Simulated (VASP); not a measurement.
# TiO2 (P1) in VASP: relaxation of cell and atoms with PBE

Aim: the relaxation of cell and atoms of TiO2 with PBE.

Program: VASP 6.6.1. These are calculated values, not measurements. Logs are shortened: lines on timing, memory, paths and dates and some standing lists are left out, and cuts for length are marked.

**1. The cell of the first run**

The typed cell holds 9 atoms: a = 2.968 Å, b = 4.708 Å, c = 7.241 Å, α = 88.08°, β = 78.18°, γ = 90.00°.

**2. Relaxation of cell and atoms, PBE**

Contents of INCAR:

```
  PREC = Accurate
  ENCUT = 600
  EDIFF = 1E-7
  ISMEAR = -1
  SIGMA = 0.02
  LREAL = F
  LASPH = T
  NELM = 100
  ALGO = Normal
  ISIF = 3
  LWAVE = F
  LCHARG = F
  GGA = PE
  IBRION = 2
  NSW = 80
  EDIFFG = -0.005
  KPAR = 4
```

Contents of KPOINTS:

```
Automatic mesh
0
Gamma
  8 6 4
```

Contents of POSCAR:

```
TiO2
1.0
    2.9682645463      0.0000000000      0.0000000000
    0.0002080834      4.7076067549      0.0000000000
    1.4835696211      0.2423534620      7.0834647979
Ti O
3 6
Direct
    0.6617081400      0.5204743600      0.6844963600
    0.3446402100      0.4802596500      0.3169598700
    0.0033718700      0.0003888100      0.0007031900
    0.5680256700      0.8153000600      0.8728271800
    0.2294071500      0.7030072800      0.5495147300
    0.9064972100      0.6918369900      0.1951715700
    0.1012362400      0.3089534200      0.8062432200
    0.7779263400      0.2977287500      0.4518780700
    0.4400381600      0.1854376900      0.1285388000
```

Potentials or basis: VASP PAW PBE potentials, release 64 (Ti_sv, O).

Command:

```console
> cat potpaw_PBE.64/Ti_sv/POTCAR potpaw_PBE.64/O/POTCAR > POTCAR
> mpirun -np 4 vasp_std > vasp.out
```

OUTCAR:

```text
PREC = Accurate
   ENCUT = 600
   EDIFF = 1E-7
   ISMEAR = -1
   LREAL = F
   LASPH = T
   NELM = 100
   ISIF = 3
   GGA = PE
   IBRION = 2
   NSW = 80
   EDIFFG = -0.005

 ion  position               nearest neighbor table
   1  0.662  0.520  0.684-   5 1.95   5 1.95   4 1.96   7 1.97   7 1.97   8 1.98
   2  0.345  0.480  0.317-   8 1.95   8 1.95   9 1.96   6 1.97   6 1.97   5 1.98
   3  0.003  0.000  0.001-   4 1.96   9 1.96   9 1.96   4 1.96   6 1.97   7 1.97
   4  0.568  0.815  0.873-   3 1.96   1 1.96   3 1.96
   5  0.229  0.703  0.550-   1 1.95   1 1.95   2 1.98
   6  0.906  0.692  0.195-   2 1.97   3 1.97   2 1.97
   7  0.101  0.309  0.806-   3 1.97   1 1.97   1 1.97
   8  0.778  0.298  0.452-   2 1.95   2 1.95   1 1.98
   9  0.440  0.185  0.129-   3 1.96   2 1.96   3 1.96

  LATTYP: Found a triclinic cell.
 ALAT       =     7.2412145089
 B/A-ratio  =     0.4099125282
 C/A-ratio  =     0.6501128718
 COS(alpha) =     0.0000442015
 COS(beta)  =     0.0334776766
 COS(gamma) =     0.2048785627

  Lattice vectors:

 A1 = (   1.4835696211,   0.2423534620,   7.0834647979)
 A2 = (   2.9682645463,   0.0000000000,   0.0000000000)
 A3 = (   0.0002080834,   4.7076067549,   0.0000000000)

Analysis of symmetry for initial positions (statically):
=====================================================================
 Subroutine PRICEL returns:
 Original cell was already a primitive cell.

 Routine SETGRP: Setting up the symmetry group for a
 triclinic supercell.

 Subroutine GETGRP returns: Found  1 space group operations
 (whereof  1 operations were pure point group operations)
 out of a pool of  2 trial point group operations.

The static configuration has the point symmetry C_1 .

Analysis of symmetry for dynamics (positions and initial velocities):
=====================================================================
 Subroutine PRICEL returns:
 Original cell was already a primitive cell.

 Routine SETGRP: Setting up the symmetry group for a
 triclinic supercell.

 Subroutine GETGRP returns: Found  1 space group operations
 (whereof  1 operations were pure point group operations)
 out of a pool of  2 trial point group operations.

The dynamic configuration has the point symmetry C_1 .

 Subroutine INISYM returns: Found  1 space group operations
 (whereof  1 operations are pure point group operations),
 and found     1 'primitive' translations

----------------------------------------------------------------------------------------

                                     Primitive cell
[... 128 lines left out ...]
  Thomas-Fermi vector in A             =   2.587351
   LORBIT       =      0    0 simple, 1 ext, 2 COOP (PROOUT), +10 PAW based schemes
   GGA     = PE    functional components
   LHFCALC =     F    Hartree Fock is set to
   AEXX    =    0.0000 exact exchange contribution
   IVDW    =     0    specifies the selected vdW correction
   LEPSILON=     F    determine dielectric tensor
   LRPA    =     F    only Hartree local field effects (RPA)
 conjugate gradient relaxation of ions
 non-spin polarized calculation
  energy-cutoff  :      600.00
  volume of cell :       98.98
 maximum number of plane-waves:      3336
   NGX = 11   NGY = 19   NGZ = 29

--------------------------------------- Ionic step        1  -------------------------------------------

 number of electron      71.9999996 magnetization

 Free energy of the ion-electron system (eV)
  ---------------------------------------------------
  ext. energy  EPLUGINS =         0.00000000
  ---------------------------------------------------
  free energy    TOTEN  =       -80.29616255 eV

  energy without entropy =      -80.29616255  energy(sigma->0) =      -80.29616255

------------------------ aborting loop because EDIFF is reached ----------------------------------------

  FORCE on cell =-STRESS in cart. coord.  units (eV):
  Direction    XX          YY          ZZ          XY          YZ          ZX
  --------------------------------------------------------------------------------------
  -------------------------------------------------------------------------------------
  Total        2.4128030      2.6848974      2.5505572     -0.0104692     -0.0679677      0.0051125
  in kB       39.0556555     43.4600027     41.2854608     -0.1694629     -1.1001825      0.0827549
  external PRESSURE =      41.2670397 kB  Pullay stress =       0.0000000 kB
[... 110 lines left out ...]
  FREE ENERGIE OF THE ION-ELECTRON SYSTEM (eV)
  ---------------------------------------------------
  free  energy   TOTEN  =       -80.3194992692 eV

  energy  without entropy=      -80.3194992692  energy(sigma->0) =      -80.31949927

[... ionic steps 4 to 34 ...]

--------------------------------------- Ionic step       35  -------------------------------------------

 number of electron      72.0000000 magnetization

------------------------ aborting loop because EDIFF is reached ----------------------------------------
[... 81 lines left out ...]
--------------------------------------- Ionic step       37  -------------------------------------------

 number of electron      72.0000000 magnetization

 Free energy of the ion-electron system (eV)
  ---------------------------------------------------
  ext. energy  EPLUGINS =         0.00000000
  ---------------------------------------------------
  free energy    TOTEN  =       -80.32485135 eV

  energy without entropy =      -80.32485135  energy(sigma->0) =      -80.32485135

 E-fermi :   4.1839     XC(G=0): -10.8586

 val. band max:        3.6378423010   @ k =   0.0000   0.0000   0.2500
 cond. band min:       5.8466955898   @ k =   0.0000   0.0000   0.0000
 fundamental gap:      2.2088532887
 Fermi energy:         4.1838920952

 k-point     1 :       0.0000    0.0000    0.0000
  band No.  band energies     occupation
      1     -53.1362      2.00000
      2     -52.9982      2.00000
      3     -52.9664      2.00000
      4     -29.4018      2.00000
      5     -29.3953      2.00000
      6     -29.3289      2.00000
[... 1093 lines left out ...]
     42       6.9679      0.00000
     43       7.1919      0.00000

 [... further k-points ...]

------------------------ aborting loop because EDIFF is reached ----------------------------------------

  FORCE on cell =-STRESS in cart. coord.  units (eV):
  Direction    XX          YY          ZZ          XY          YZ          ZX
  --------------------------------------------------------------------------------------
  -------------------------------------------------------------------------------------
  Total       -0.0039459      0.0018776     -0.0020560     -0.0005687     -0.0066360     -0.0000600
  in kB       -0.0623859      0.0296860     -0.0325067     -0.0089911     -0.1049172     -0.0009492
  external PRESSURE =      -0.0217355 kB  Pullay stress =       0.0000000 kB
[... 24 lines left out ...]
  FREE ENERGIE OF THE ION-ELECTRON SYSTEM (eV)
  ---------------------------------------------------
  free  energy   TOTEN  =       -80.3248513509 eV

  energy  without entropy=      -80.3248513509  energy(sigma->0) =      -80.32485135

 reached required accuracy - stopping structural energy minimisation
```

CONTCAR:

```text
TiO2
   1.00000000000000
     2.9788299640039604   -0.0000757771366659    0.0001550374106181
     0.0000899847403847    4.7722958611751620   -0.0226824209793292
     1.4892137418268250    0.2117936554142666    7.1275605449569053
  Ti              O
     3     6
Direct
     0.6617900563227999    0.5157538305816557    0.6845777588164389
     0.3459847185852621    0.4850018609135858    0.3168327985504807
     0.0019754714275490    0.0003710510126362    0.0007074130314703
     0.5674952141349775    0.8140327551125502    0.8734363313811395
     0.2282947075930198    0.6995137717531552    0.5517947683934918
     0.9059737413554617    0.6950604620069915    0.1964704542831406
     0.1017265021949827    0.3056993343026402    0.8049415444448975
     0.7793782520931328    0.3012305015643783    0.4496067271831981
     0.4402323262928153    0.1867234427524039    0.1279651939157396

  0.00000000E+00  0.00000000E+00  0.00000000E+00
  0.00000000E+00  0.00000000E+00  0.00000000E+00
  0.00000000E+00  0.00000000E+00  0.00000000E+00
  0.00000000E+00  0.00000000E+00  0.00000000E+00
  0.00000000E+00  0.00000000E+00  0.00000000E+00
  0.00000000E+00  0.00000000E+00  0.00000000E+00
  0.00000000E+00  0.00000000E+00  0.00000000E+00
  0.00000000E+00  0.00000000E+00  0.00000000E+00
  0.00000000E+00  0.00000000E+00  0.00000000E+00
```

Run time: 54 min. Hardware: 4 MPI ranks of Oxide Virtual Turin-like, shared host; peak memory 0.49 GiB.

What came out:

```yaml
Free_energy: -80.3249 eV
Relaxed_volume: 11.26 Å³/atom
Relaxed_cell: a = 2.979 Å, b = 4.772 Å, c = 7.285 Å, α = 88.60°, β = 78.20°, γ = 90.00°
Space_group_after_relaxing_to_0.1_Å: C2/m (No. 12)
Energy_gained_by_relaxing: 3.2 meV/atom
Ionic_steps: 37
Pressure_after_relaxing: 0.0 GPa
Largest_force_after_relaxing: 0.003 eV/Å
Band_gap_on_the_k_mesh: 2.21 eV (least direct gap 2.26 eV)
```

Forces in eV/Å, atoms in the order of the input:
```
Ti  -0.001  0.000 -0.002
Ti  -0.001 -0.001  0.003
Ti  -0.002  0.000  0.000
O    0.001  0.000  0.000
O    0.000 -0.003  0.002
O    0.001 -0.001 -0.002
O    0.001  0.001  0.002
O    0.001  0.003 -0.001
O    0.001  0.000  0.000
```

The path:
```
step  energy change (eV)  largest force (eV/Å)  pressure (GPa)  volume (Å³)
   1              0.0000                0.1785            4.13        98.98
   2              0.0144                0.5274           -4.74       103.09
   3             -0.0233                0.1421            0.04       100.76
   4             -0.0262                0.0803            0.04       100.99
   5             -0.0263                0.1379            0.04       101.07
   6             -0.0270                0.0837           -0.01       101.22
   7             -0.0271                0.0547           -0.01       101.18
   8             -0.0276                0.0276            0.02       101.20
   9             -0.0278                0.0587            0.05       101.24
  10             -0.0282                0.0247           -0.02       101.30
  11             -0.0282                0.0212           -0.08       101.35
  12             -0.0283                0.0144            0.08       101.30
  13             -0.0283                0.0145            0.10       101.29
  14             -0.0284                0.0099            0.06       101.32
  15             -0.0284                0.0120           -0.02       101.38
  16             -0.0285                0.0082           -0.02       101.38
  17             -0.0285                0.0112           -0.02       101.38
  18             -0.0285                0.0076            0.01       101.36
  19             -0.0285                0.0087            0.02       101.34
  20             -0.0285                0.0076            0.01       101.35
  21             -0.0285                0.0073            0.00       101.35
  22             -0.0285                0.0092           -0.02       101.35
  23             -0.0285                0.0076           -0.01       101.35
  24             -0.0285                0.0076            0.01       101.34
  25             -0.0285                0.0104            0.02       101.33
  26             -0.0286                0.0174            0.05       101.32
  27             -0.0286                0.0133            0.04       101.32
  28             -0.0286                0.0108            0.00       101.34
  29             -0.0286                0.0135           -0.02       101.35
  30             -0.0286                0.0120           -0.02       101.35
  31             -0.0286                0.0089           -0.02       101.36
  32             -0.0287                0.0123           -0.04       101.37
  33             -0.0287                0.0109           -0.04       101.37
  34             -0.0287                0.0064            0.01       101.34
  35             -0.0287                0.0062            0.02       101.33
  36             -0.0287                0.0050           -0.01       101.34
  37             -0.0287                0.0034            0.00       101.34
```

Final structure:
```xyz
9
Lattice="2.9788 -0.0001 0.0002 0.0001 4.7723 -0.0227 1.4892 0.2118 7.1276" Properties=species:S:1:pos:R:3 pbc="T T T"
Ti    2.9909    2.6063    4.8678
Ti    1.5025    2.3816    2.2473
Ti    0.0069    0.0019    0.0050
O     2.9913    4.0698    6.2071
O     1.5019    3.4551    3.9171
O     2.9914    3.3586    1.3847
O     1.5018    1.6294    5.7304
O     2.9912    1.5327    3.1979
O     1.5020    0.9182    0.9079
```
